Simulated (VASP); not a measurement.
Set up this calculation in VASP 6.6.1, as the native input.

```yaml
Task: single point
Functional: PBE
Potentials_or_basis: VASP PAW PBE potentials, release 64 (In_d, C, Au_sv_GW, N)
Cutoff: 700 eV
k_mesh: 4 × 4 × 4
Occupations: gaussian, width 0.02 eV
Spin: no spin polarisation
Dipole_correction: no
Further_INCAR_settings: ALGO = Normal; EDIFF = 1e-06; NBANDS = 45
```

The structure of InAuC4N4 lies in POSCAR:

```
InAuC4N4
1.0
    6.3745584212      0.0000000000      0.0000000000
    0.0000000000      6.3745584212      0.0000000000
    0.0000000000      0.0000000000      6.3745584212
In C Au N
1 4 1 4
Direct
    0.0000000000      0.0000000000      0.0000000000
    0.1958398083      0.1958398083      0.1958398083
    0.1958398083      0.8041601917      0.8041601917
    0.8041601917      0.1958398083      0.8041601917
    0.8041601917      0.8041601917      0.1958398083
    0.5000000000      0.5000000000      0.5000000000
    0.3011265964      0.3011265964      0.3011265964
    0.3011265964      0.6988734036      0.6988734036
    0.6988734036      0.3011265964      0.6988734036
    0.6988734036      0.6988734036      0.3011265964
```

One way to write it, as run:

INCAR

```
SYSTEM = InAuC4N4
  PREC = Accurate
  ENCUT = 700
  EDIFF = 1E-6
  ISMEAR = 0
  SIGMA = 0.02
  LREAL = .FALSE.
  LASPH = .TRUE.
  NELM = 120
  ALGO = Normal
  ISIF = 2
  LWAVE = .FALSE.
  LCHARG = .TRUE.
  GGA = PE
  LELF = .TRUE.
  LVHAR = .TRUE.
  NBANDS = 45
  GGA_COMPAT = .FALSE.
```

KPOINTS

```
regular mesh
0
G
  4 4 4
  0 0 0
```

Potentials or basis: VASP PAW PBE potentials, release 64 (In_d, C, Au_sv_GW, N).

Command:

```console
$ cat potpaw_PBE.64/In_d/POTCAR potpaw_PBE.64/C/POTCAR potpaw_PBE.64/Au_sv_GW/POTCAR potpaw_PBE.64/N/POTCAR > POTCAR
$ mpirun -np 1 vasp_std > vasp.out
```

It gave:

* Pressure: 0.2 GPa
* Largest force: 0.403 eV/Å
* Band gap on the k mesh: 3.69 eV (least direct gap 3.72 eV)

Caveat: spin-orbit coupling is left out, which moves the levels of the heavy elements.

It took 4.3 min on 1 thread of Intel(R) Xeon(R) Platinum 8259CL CPU @ 2.50GHz (Skylake/Cascade Lake) (shared host), peak memory 0.55 GiB.
